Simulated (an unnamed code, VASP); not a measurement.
## TiO2: VASP beside the unnamed code

File INCAR:

```
SYSTEM = TiO2
PREC = Accurate
ENCUT = 520
EDIFF = 1E-7
ISMEAR = 0
SIGMA = 0.05
LREAL = .False.
LASPH = .True.
NELM = 80
ALGO = Normal
ISIF = 2
LWAVE = .False.
LCHARG = .False.
GGA = PS
NBANDS = 60
```

KPOINTS

```
regular mesh
0
Gamma
  7 7 3
  0 0 0
```

The input POSCAR:

```
TiO2
1.0
   -3.7706690430      0.0000000000      0.0000000000
    0.0000000000     -3.7706690430      0.0000000000
   -0.9426672608      0.9426672608      9.5463353711
Ti O
4 8
Direct
   -0.2187500000      0.2187500000      0.8750000000
    0.4062500000      0.5937500000      0.3750000000
    0.3437500000      0.1562500000      0.6250000000
   -0.0312500000      0.5312500000      0.1250000000
    0.3543450834      0.6456549166      0.5826196664
    0.9793450834      1.0206549166      0.0826196664
    0.2918450834      0.2081549166      0.8326196664
    0.9168450834      0.5831549166      0.3326196664
    0.3956549166      0.1043450834      0.4173803336
   -0.2293450834      0.7293450834      0.9173803336
   -0.1668450834      0.1668450834      0.6673803336
    0.4581549166      0.5418450834      0.1673803336
```

Input for the unnamed code:

```yaml
crystal:
  lattice:
    - [-3.7706690482, 0.0, 0.0]
    - [0.0, -3.7706690482, 0.0]
    - [-0.942667262, 0.942667262, 9.5463353315]
  atoms:
    - { symbol: Ti, position: [-0.21875, 0.21875, 0.875] }
    - { symbol: Ti, position: [0.40625, 0.59375, 0.375] }
    - { symbol: Ti, position: [0.34375, 0.15625, 0.625] }
    - { symbol: Ti, position: [-0.03125, 0.53125, 0.125] }
    - { symbol: O, position: [0.354345083, 0.645654917, 0.5826196678] }
    - { symbol: O, position: [0.979345083, 1.020654917, 0.0826196678] }
    - { symbol: O, position: [0.291845083, 0.208154917, 0.8326196678] }
    - { symbol: O, position: [-0.083154917, 0.583154917, 0.3326196678] }
    - { symbol: O, position: [0.395654917, 0.1043450831, 0.4173803322] }
    - { symbol: O, position: [-0.229345083, 0.729345083, 0.9173803322] }
    - { symbol: O, position: [0.458154917, 0.541845083, 0.1673803322] }
    - { symbol: O, position: [0.833154917, 1.166845083, 0.6673803322] }
basis:
  ecutwfc: 420
kpoints:
  mp_grid: { grid: [7, 7, 3] }
hamiltonian:
  xc: pbesol
scf:
  occupations: { method: gaussian, width: 0.05 }
output:
  forces: true
  stress: true
  eigenvalues: true
```

Alike in both runs: task single point; functional PBEsol; k mesh 7 × 7 × 3; occupations gaussian, width 0.05 eV; no spin polarisation.

```csv
,VASP,unnamed code
version,VASP 6.6.1,unnamed code
potentials or method,"VASP PAW PBE potentials, release 64 (Ti_sv, O)","scalar-relativistic, plane waves, PAW"
plane-wave cutoff (eV),520,420
valence electrons in the cell,96,96
```

The unnamed code gave:

```
gap on the k mesh at the Fermi level (eV)                     : 1.10
least direct gap on the mesh (eV)                             : 1.11
pressure (GPa)                                                : -1.9
traceless stress, the component that is largest in VASP (GPa) : -9.26
rms of the force components (eV/Å)                            : 0.949
```

What did VASP give for the same quantities?

gap on the k mesh at the Fermi level (eV): 1.08; least direct gap on the mesh (eV): 1.09; pressure (GPa): -1.2; traceless stress, the component that is largest in VASP (GPa): -9.19; rms of the force components (eV/Å): 0.940.

VASP's potentials were made for PBE, not for PBEsol. The functional is the same, so the differences come from potentials, cutoffs and numerics.

Time and hardware:

- unnamed code: 16 s of wall time on 2 threads of an Intel Xeon at 2.6 GHz (Ice Lake), started by `dft run input.yaml --threads 2 --pin off --max-ram 5120MiB --backend cpu --events-out ev --progress --plain --runs-dir out`.

Each time is that of a single run on a host shared with other jobs, which can slow it. A run may also have computed things that aren't shown. The unnamed code was a development build. These times show the scale of the cost.
